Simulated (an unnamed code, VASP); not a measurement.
**Hg in VASP and in the unnamed code**

The input INCAR:

```
ALGO = Normal ; EDIFF = 1E-7
ENCUT = 520 ; ISIF = 2
ISMEAR = 0 ; LASPH = True
LCHARG = False ; LREAL = False
LWAVE = False ; NBANDS = 12
NELM = 60 ; PREC = Accurate
SIGMA = 0.01
```

File KPOINTS:

```
k-points
0
Gamma
  11 11 11
```

The input POSCAR:

```
Hg
1.0
    1.7463233735      1.0082402698      2.1478810803
   -1.7463233735      1.0082402698      2.1478810803
    0.0000000000     -2.0164805396      2.1478810803
Hg
1
Direct
    0.0000000000      1.0000000000      0.0000000000
```

Input for the unnamed code:

```yaml
crystal:
  lattice:
    - [1.7463233735, 1.0082402698, 2.1478810803]
    - [-1.7463233735, 1.0082402698, 2.1478810803]
    - [0.0, -2.0164805396, 2.1478810803]
  atoms:
    - { symbol: Hg, position: [0.0, 1.0, 0.0] }
hamiltonian:
  xc: lda
  pseudopotentials:
    kind: paw
    paw:
      Hg: "pseudopotentials/Hg.paw"
basis:
  ecutwfc: 420
  fft_grid_basis: typed
kpoints:
  mp_grid: { grid: [11, 11, 11], shift: [0, 0, 0] }
magnetization:
  spin_polarized: false
scf:
  occupations: { method: gaussian, width: 0.01 }
  lower_state_search: "off"
output:
  stress: true
```

Alike in both runs: task single point; functional LDA; k mesh 11 × 11 × 11; occupations gaussian, width 0.01 eV; no spin polarisation.

|  | VASP | unnamed code |
| --- | --- | --- |
| version | VASP 6.6.1 | unnamed code |
| potentials or method | VASP PAW LDA potentials, release 64 (Hg), cutoff 520 eV | plane waves (420 eV) with PAW, scalar-relativistic |
| valence electrons in the cell | 12 | 20 |

The unnamed code gave:

| Item | Value |
| --- | --- |
| pressure (GPa) | 0.2 |
| traceless stress, the component that is largest in VASP (GPa) | 0.19 |

Q: Estimate VASP's values.

A: Pressure (GPa): 0.9; traceless stress, the component that is largest in VASP (GPa): 0.56.

LDA's correlation is that of Perdew and Zunger in VASP and of Perdew and Wang (1992) in the unnamed code. VASP's potentials hold 12 valence electrons a cell and the unnamed code's 20, so a difference there can come from the potentials and not from the codes.

Neither program's run includes spin-orbit coupling.

How long it took:

- unnamed code: 0.95 s of wall time on 2 threads of an Arm Neoverse V2, started by `dft run input.yaml --threads 2 --pin off --max-ram 5120MiB --backend cpu --events-out ev --progress --plain --runs-dir out`.

Each run was timed once on a host shared with other jobs, which can slow it. A run may also have computed things that aren't shown. The unnamed code was a development build. These times show the scale of the cost.
